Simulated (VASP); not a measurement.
Here is a VASP 6.6.1 calculation.

File INCAR:

```
  PREC = Accurate
  ENCUT = 520
  EDIFF = 1E-7
  ISMEAR = -1
  SIGMA = 0.05
  LREAL = False
  LASPH = True
  NELM = 100
  ALGO = Normal
  ISIF = 2
  LWAVE = False
  LCHARG = True
  GGA = CA
  LELF = True
  LVHAR = True
  NBANDS = 11
```

KPOINTS

```
Automatic mesh
0
Gamma
  17 17 17
```

The input POSCAR:

```
Ni
1.0
   -1.4704171015      1.4704171015      1.4704171015
    1.4704171015     -1.4704171015      1.4704171015
    1.4704171015      1.4704171015     -1.4704171015
Ni
1
Direct
    0.0000000000      0.0000000000      0.0000000000
```

Potentials or basis: VASP PAW LDA potentials, release 64 (Ni).

Command:

```bash
$ cat potpaw_LDA.64/Ni/POTCAR > POTCAR
$ mpirun -np 1 vasp_std > vasp.out
```

(1) Estimate the band gap on the k mesh.

(2) What does it give for the pressure?

## Answers

(1) zero (bands 5 and 6 overlap by 0.75 eV).

(2) -33.2 GPa.

Caveat: the cell stands under tension; the run has no spin polarisation.

Cost: the LDA single point behind this needed 34 s of wall time on one MPI rank of Intel Xeon 8259CL. The host was shared with other jobs.
